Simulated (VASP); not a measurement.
# P (Cmce) in VASP: a series of runs

P is run at these levels: PBE+D3(BJ); tasks: single point.

All numbers are computed with VASP 6.6.1; they aren't measurements. Logs are shortened: lines on timing, memory, paths and dates and some standing lists are left out, and cuts for length are marked.

## 1. The cell of the first run

The structure is orthorhombic, space group Cmce (No. 64). The conventional cell has a = 3.306 Å, b = 10.141 Å, c = 4.167 Å, α = 90.00°, β = 90.00°, γ = 90.00°. P (site symmetry m) has 3 P at 2.22 to 2.24 Å within 2.9 Å.

## 2. Single point, PBE+D3(BJ) (strain -0.0050 x Voigt [1, 1, 0, 0, 0, 0])

INCAR

```
SYSTEM = P
PREC     = Accurate       ! precision mode
ENCUT    = 520            ! plane-wave cutoff, eV
EDIFF    = 1E-6           ! SCF threshold, eV
ISMEAR   = 0              ! smearing method
SIGMA    = 0.15           ! smearing width, eV
LREAL    = .FALSE.        ! projectors in reciprocal space
LASPH    = .TRUE.         ! aspherical terms in the spheres
NELM     = 80             ! most SCF steps
ALGO     = Normal         ! electronic algorithm
ISIF     = 2              ! what is computed and relaxed
LWAVE    = .FALSE.        ! write WAVECAR
LCHARG   = .FALSE.        ! write CHGCAR
GGA      = PE             ! functional
IVDW     = 12             ! dispersion correction
NBANDS   = 18             ! bands
```

KPOINTS

```
regular mesh
0
G
  16 16 12
  0 0 0
```

POSCAR

```
P
1.0
    1.6529558331     -5.0702816147      0.0000000000
    1.6529558331      5.0702816147      0.0000000000
    0.0000000000      0.0000000000      4.1668618235
P
4
Direct
    0.1063803446      0.8936196554      0.9280972034
    0.6063803446      0.3936196554      0.5719027966
    0.8936196554      0.1063803446      0.0719027966
    0.3936196554      0.6063803446      0.4280972034
```

Potentials or basis: VASP PAW PBE potentials, release 64 (P).

Launch:

```sh
cat potpaw_PBE.64/P/POTCAR > POTCAR
mpirun -np 1 vasp_std > vasp.out
```

OUTCAR:

```text
SYSTEM = P
   PREC = Accurate
   ENCUT = 520
   EDIFF = 1E-6
   ISMEAR = 0
   LREAL = .FALSE.
   LASPH = .TRUE.
   NELM = 80
   ISIF = 2
   GGA = PE
   IVDW = 12
 IVDW          = 12

 ion  position               nearest neighbor table
   1  0.106  0.894  0.928-   2 2.22   2 2.22   3 2.24
   2  0.606  0.394  0.572-   1 2.22   1 2.22   4 2.24
   3  0.894  0.106  0.072-   4 2.22   4 2.22   1 2.24
   4  0.394  0.606  0.428-   3 2.22   3 2.22   2 2.24

  LATTYP: Found a base centered orthorhombic cell.
 ALAT       =     3.3059116662
 B/A-ratio  =     3.0674029597
 C/A-ratio  =     1.2604274537

  Lattice vectors:

 A1 = (   1.6529558331,  -5.0702816147,   0.0000000000)
 A2 = (   1.6529558331,   5.0702816147,   0.0000000000)
 A3 = (   0.0000000000,   0.0000000000,   4.1668618235)

Analysis of symmetry for initial positions (statically):
=====================================================================
 Subroutine PRICEL returns:
 Original cell was already a primitive cell.

 Routine SETGRP: Setting up the symmetry group for a
 base centered orthorhombic supercell.

 Subroutine GETGRP returns: Found  8 space group operations
 (whereof  4 operations were pure point group operations)
 out of a pool of  8 trial point group operations.

The static configuration has the point symmetry C_2h.
 The point group associated with its full space group is D_2h.

Analysis of symmetry for dynamics (positions and initial velocities):
=====================================================================
 Subroutine PRICEL returns:
 Original cell was already a primitive cell.

 Routine SETGRP: Setting up the symmetry group for a
 base centered orthorhombic supercell.

 Subroutine GETGRP returns: Found  8 space group operations
 (whereof  4 operations were pure point group operations)
 out of a pool of  8 trial point group operations.

The dynamic configuration has the point symmetry C_2h.
 The point group associated with its full space group is D_2h.

 Subroutine INISYM returns: Found  8 space group operations
 (whereof  4 operations are pure point group operations),
 and found     1 'primitive' translations

----------------------------------------------------------------------------------------

                                     Primitive cell

  volume of cell :      69.8445

  direct lattice vectors                    reciprocal lattice vectors
     1.652955833 -5.070281615  0.000000000     0.302488421 -0.098613852  0.000000000
     1.652955833  5.070281615  0.000000000     0.302488421  0.098613852  0.000000000
     0.000000000  0.000000000  4.166861823     0.000000000  0.000000000  0.239988759

  length of vectors
     5.332918398  5.332918398  4.166861823     0.318157094  0.318157094  0.239988759

  position of ions in fractional coordinates (direct lattice)
     0.106380345  0.893619655  0.928097203
     0.606380345  0.393619655  0.571902797
     0.893619655  0.106380345  0.071902797
     0.393619655  0.606380345  0.428097203

  ion indices of the primitive-cell ions
   primitive index   ion index
                 1           1
                 2           2
                 3           3
                 4           4

----------------------------------------------------------------------------------------

 KPOINTS: regular mesh

Automatic generation of k-mesh.
 Grid dimensions read from file:
 generate k-points for:   16   16   12

 Generating k-lattice:

  Cartesian coordinates                     Fractional coordinates (reciprocal lattice)
     0.018905526 -0.006163366  0.000000000     0.062500000 -0.000000000  0.000000000
     0.018905526  0.006163366  0.000000000    -0.000000000  0.062500000  0.000000000
     0.000000000  0.000000000  0.019999063     0.000000000  0.000000000  0.083333333

  Length of vectors
     0.019884818  0.019884818  0.019999063

  Shift w.r.t. Gamma in fractional coordinates (k-lattice)
     0.000000000  0.000000000  0.000000000

 Subroutine IBZKPT returns following result:
 ===========================================

 Found    511 irreducible k-points:

 Following reciprocal coordinates:
            Coordinates               Weight
  0.000000  0.000000  0.000000      1.000000
  0.062500 -0.000000  0.000000      4.000000
  0.125000 -0.000000  0.000000      4.000000
  0.187500 -0.000000  0.000000      4.000000
  0.250000 -0.000000  0.000000      4.000000
  0.312500  0.000000  0.000000      4.000000
[... 16 lines left out ...]
 -0.125000  0.062500  0.000000      4.000000
 -0.062500  0.062500  0.000000      2.000000
 [... further k-points ...]
   k-points           NKPTS =    511   k-points in BZ     NKDIM =    511   number of bands    NBANDS=     18
   number of dos      NEDOS =    301   number of ions     NIONS =      4
   total plane-waves  NPLWV =  51200
   dimension x,y,z NGX =    40 NGY =   40 NGZ =   32
   dimension x,y,z NGXF=    80 NGYF=   80 NGZF=   64
   ions per type =               4
   NGX,Y,Z   is equivalent  to a cutoff of  12.47, 12.47, 12.77 a.u.
   NGXF,Y,Z  is equivalent  to a cutoff of  24.94, 24.94, 25.53 a.u.
 SYSTEM =  P
   PREC   = accura    normal or accurate (medium, high low for compatibility)
   ISTART =      0    job   : 0-new  1-cont  2-samecut
   ICHARG =      2    charge: 1-file 2-atom 10-const
   ISPIN  =      1    spin polarized calculation?
   LNONCOLLINEAR =      F non collinear calculations
   LSORBIT =      F    spin-orbit coupling
   LASPH  =      T    aspherical Exc in radial PAW
   ENCUT  =  520.0 eV  38.22 Ry    6.18 a.u.   9.92  9.92  7.75*2*pi/ulx,y,z
   NELM   =     80;   NELMIN=  2; NELMDL= -5     # of ELM steps
   EDIFF  = 0.1E-05   stopping-criterion for ELM
   LREAL  =      F    real-space projection
   EDIFFG = 0.1E-04   stopping-criterion for IOM
   NSW    =      0    number of steps for IOM
   IBRION =     -1    ionic relax: 0-MD 1-quasi-New 2-CG
   NFREE  =      0    steps in history (QN), initial steepest desc. (CG)
   ISIF   =      2    stress and relaxation
   ISYM   =      2    0-nonsym 1-usesym 2-fastsym
   POTIM  = 0.5000    time-step for ionic-motion
   TEBEG  =    0.0;   TEEND  =   0.0 temperature during run
   PSTRESS=    0.0 pullay stress
   NELECT =      20.0000    total number of electrons
   NUPDOWN=      -1.0000    fix difference up-down
   EMIN   =  10.00;   EMAX   =-10.00  energy-range for DOS
   EFERMI =   0.00;   METHOD = LEGACY
   ISMEAR =     0;   SIGMA  =   0.15  broadening in eV -4-tet -1-fermi 0-gaus
   EFERMI_NEDOS =   21; number of points for ismear=-14 and -15
   IALGO  =     38    algorithm
   IMIX   =      4    mixing-type and parameters
     AMIX     =   0.40;   BMIX     =  1.00
     AMIX_MAG =   1.60;   BMIX_MAG =  1.00
  volume/ion in A,a.u.               =      17.46       117.83
  Fermi-wavevector in a.u.,A,eV,Ry     =   1.079048  2.039105 15.841864  1.164344
  Thomas-Fermi vector in A             =   2.215003
   LORBIT       =      0    0 simple, 1 ext, 2 COOP (PROOUT), +10 PAW based schemes
   GGA     = PE    functional components
   LHFCALC =     F    Hartree Fock is set to
   AEXX    =    0.0000 exact exchange contribution
   IVDW    =    12    specifies the selected vdW correction
   LEPSILON=     F    determine dielectric tensor
   LRPA    =     F    only Hartree local field effects (RPA)
 non-spin polarized calculation
 Gauss-broadening in eV      SIGMA  =   0.15
  energy-cutoff  :      520.00
  volume of cell :       69.84
 maximum number of plane-waves:      1904
   NGX = 19   NGY = 19   NGZ = 15

 number of electron      19.9999997 magnetization

 Free energy of the ion-electron system (eV)
  ---------------------------------------------------
  ext. energy  EPLUGINS =         0.00000000
  ---------------------------------------------------
  free energy    TOTEN  =       -21.35973790 eV

  energy without entropy =      -21.35788455  energy(sigma->0) =      -21.35881122

 E-fermi :   7.5401     XC(G=0): -10.3083

 val. band max:        7.5396068824   @ k =   0.5000   0.1875   0.0000
 cond. band min:       7.5530178145   @ k =  -0.4375   0.0625   0.0000
 fundamental gap:      0.0134109321
 Fermi energy:         7.5400649437

 k-point     1 :       0.0000    0.0000    0.0000
  band No.  band energies     occupation
      1      -8.5658      2.00000
      2      -5.1625      2.00000
      3      -1.6840      2.00000
      4       0.1600      2.00000
      5       2.3495      2.00000
      6       3.2980      2.00000
[... 10 lines left out ...]
     17      14.7868      0.00000
     18      14.9630      0.00000

 k-point     2 :       0.0625   -0.0000    0.0000
  band No.  band energies     occupation
      1      -8.5158      2.00000
      2      -5.1235      2.00000
      3      -1.7221      2.00000
      4       0.2127      2.00000
      5       2.3967      2.00000
      6       3.0609      2.00000
[... 10 lines left out ...]
     17      14.3198      0.00000
     18      14.6838      0.00000

 k-point     3 :       0.1250   -0.0000    0.0000
  band No.  band energies     occupation
      1      -8.3658      2.00000
      2      -5.0060      2.00000
      3      -1.8590      2.00000
      4       0.3693      2.00000
      5       2.3991      2.00000
      6       2.5360      2.00000
[... 10 lines left out ...]
     17      13.2076      0.00000
     18      14.6080      0.00000

 k-point     4 :       0.1875   -0.0000    0.0000
  band No.  band energies     occupation
      1      -8.1172      2.00000
      2      -4.8092      2.00000
      3      -2.1497      2.00000
      4       0.6254      2.00000
      5       1.5420      2.00000
      6       2.2472      2.00000
[... 375 lines left out ...]
      4       0.4872      2.00000
      5       2.3111      2.00000
      6       2.5907      2.00000
[... 10 lines left out ...]
     17      13.2801      0.00000
     18      13.9022      0.00000

 k-point    23 :      -0.1250    0.0625    0.0000
  band No.  band energies     occupation
      1      -8.4939      2.00000
      2      -5.1938      2.00000
      3      -1.7107      2.00000
      4       0.2942      2.00000
      5       2.4385      2.00000
      6       2.9500      2.00000
[... 10 lines left out ...]
     17      13.9825      0.00000
     18      14.3494      0.00000

 k-point    24 :      -0.0625    0.0625    0.0000
  band No.  band energies     occupation
      1      -8.5548      2.00000
      2      -5.1986      2.00000
      3      -1.6776      2.00000
      4       0.2017      2.00000
      5       2.3719      2.00000
      6       3.2416      2.00000
[... 10 lines left out ...]
     17      14.1863      0.00000
     18      14.9725      0.00000

 [... further k-points ...]

------------------------ aborting loop because EDIFF is reached ----------------------------------------

 Edisp (eV)   -1.60799

 E8    (eV) :    -0.6087

  FORCE on cell =-STRESS in cart. coord.  units (eV):
  Direction    XX          YY          ZZ          XY          YZ          ZX
  --------------------------------------------------------------------------------------
  -------------------------------------------------------------------------------------
  Total       0.32672     0.36066     0.07025     0.00000     0.00000     0.00000
  in kB       7.49476     8.27326     1.61141     0.00000     0.00000     0.00000
  external pressure =        5.79 kB  Pullay stress =        0.00 kB

 VOLUME and BASIS-vectors are now :
 -----------------------------------------------------------------------------
  energy-cutoff  :      520.00
  volume of cell :       69.84
      direct lattice vectors                 reciprocal lattice vectors
     1.652955833 -5.070281615  0.000000000     0.302488421 -0.098613852  0.000000000
     1.652955833  5.070281615  0.000000000     0.302488421  0.098613852  0.000000000
     0.000000000  0.000000000  4.166861823     0.000000000  0.000000000  0.239988759

 POSITION                                       TOTAL-FORCE (eV/Angst)
 -----------------------------------------------------------------------------------
      1.65296      3.99153      3.86725         0.000000     -0.047537     -0.035980
      1.65296     -1.07876      2.38304         0.000000     -0.047537      0.035980
      1.65296     -3.99153      0.29961         0.000000      0.047537      0.035980
      1.65296      1.07876      1.78382         0.000000      0.047537     -0.035980
 -----------------------------------------------------------------------------------
    total drift:                               -0.000000     -0.000000      0.000000

  FREE ENERGIE OF THE ION-ELECTRON SYSTEM (eV)
  ---------------------------------------------------
  free  energy   TOTEN  =       -22.9677232400 eV

  energy  without entropy=      -22.9658698934  energy(sigma->0) =      -22.96679657
```

Run time: 4.2 min. Hardware: 1 thread of AMD EPYC 9R45 (Zen 5), shared host; peak memory 0.52 GiB.

What came out:

* Free energy: -22.9677 eV
* Pressure: 0.6 GPa
* Largest force: 0.060 eV/Å
* Band gap on the k mesh: zero (bands 10 and 11 overlap by 0.30 eV)
* Dispersion energy per atom: -0.402 eV

Forces in eV/Å, atoms in the order of the input:
```
P    0.000 -0.048 -0.036
P    0.000 -0.048  0.036
P    0.000  0.048  0.036
P    0.000  0.048 -0.036
```

Caveat: the cell differs from its parent crystal (strain -0.0050 x Voigt [1, 1, 0, 0, 0, 0]).

(Continued in part 2 of 2.)
